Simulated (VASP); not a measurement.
A run of VASP 6.6.1 is set up as follows.

INCAR

```
  PREC = Accurate
  ENCUT = 600
  EDIFF = 1E-7
  ISMEAR = 0
  SIGMA = 0.1
  LREAL = False
  LASPH = True
  NELM = 80
  ALGO = Normal
  ISIF = 3
  LWAVE = False
  LCHARG = False
  GGA = PE
  IBRION = 2
  NSW = 90
  EDIFFG = -0.04
```

Contents of KPOINTS:

```
Automatic mesh
0
Gamma
  6 6 6
```

The input POSCAR:

```
Si2C3
1.0
    4.2535698200     -1.9022542500      0.0000000000
    4.2535698200      1.9022542500      0.0000000000
   -4.2535698200      0.0000000000      4.2535698200
Si C
2 3
Direct
    0.2000000000      0.2000000000      0.6000000000
    0.8000000000      0.8000000000      0.4000000000
    0.0000000000      0.0000000000      0.0000000000
    0.4000000000      0.4000000000      0.2000000000
    0.6000000000      0.6000000000      0.8000000000
```

Potentials or basis: VASP PAW PBE potentials, release 64 (Si, C).

Launch:

```bash
$ cat potpaw_PBE.64/Si/POTCAR potpaw_PBE.64/C/POTCAR > POTCAR
$ mpirun -np 1 vasp_std > vasp.out
```

Problem. Predict the relaxed cell.

Solution. a = 6.096 Å, b = 6.096 Å, c = 6.726 Å, α = 151.22°, β = 151.22°, γ = 28.18°.

Problem. What does it give for the relaxed volume?

Solution. 10.11 Å³/atom.

Problem. What does it give for the band gap on the k mesh?

Solution. Zero (bands 10 and 11 overlap by 1.35 eV).

Stress tensor (GPa, compression positive):
```
-0.32  0.00  0.20
 0.00 -0.52  0.00
 0.20  0.00  0.14
```

Caveat: the volume moved by over 15 % at a fixed basis, so the end points are rough.

Time and hardware: the PBE cell relaxation behind this (5 atoms in its input) took 32 min on one MPI rank of Intel Xeon 6975P-C (Granite Rapids). The host was shared, so the time is rough.
